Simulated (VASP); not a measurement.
Wanted: the native input for a VASP 6.6.1 run.

```
Task                   : single point
Functional             : PBE
Potentials or basis    : VASP PAW PBE potentials, release 64 (Ru_pv)
Cutoff                 : 520 eV
k mesh                 : 18 × 18 × 10
Occupations            : gaussian, width 0.15 eV
Spin                   : no spin polarisation
Dipole correction      : no
Further INCAR settings : ALGO = Normal; EDIFF = 1e-06; NBANDS = 21
```

The structure of Ru lies in POSCAR:

```
Ru
1.0
    2.5929000000      0.0000000000      0.0000000000
   -1.2964500000      2.2455172695      0.0000000000
    0.0000000000      0.0000000000      3.7811000000
Ru
2
Direct
    0.3333333333      0.6666666667      0.2500000000
    0.6666666667      0.3333333333      0.7500000000
```

The input as run:

INCAR

```
PREC     = Accurate       # precision mode
ENCUT    = 520            # plane-wave cutoff, eV
EDIFF    = 1E-6           # SCF threshold, eV
ISMEAR   = 0              # smearing method
SIGMA    = 0.15           # smearing width, eV
LREAL    = F              # projectors in reciprocal space
LASPH    = T              # aspherical terms in the spheres
NELM     = 80             # most SCF steps
ALGO     = Normal         # electronic algorithm
ISIF     = 2              # what is computed and relaxed
LWAVE    = F              # write WAVECAR
LCHARG   = F              # write CHGCAR
GGA      = PE             # functional
NBANDS   = 21             # bands
```

KPOINTS

```
Automatic mesh
0
Gamma
  18 18 10
```

Potentials or basis: VASP PAW PBE potentials, release 64 (Ru_pv).

The run is started by

```bash
$ cat potpaw_PBE.64/Ru_pv/POTCAR > POTCAR
$ mpirun -np 1 vasp_std > vasp.out
```

Results of the run:

```yaml
Pressure: 125.6 GPa
Band_gap_on_the_k_mesh: zero (bands 14 and 15 overlap by 4.16 eV)
```

Caveat: the stress differs along the axes, from 100 to 176 GPa.

Run time: 34 s on 1 thread of Intel(R) Xeon(R) 6975P-C (Granite Rapids), on a shared host, peak memory 0.19 GiB.
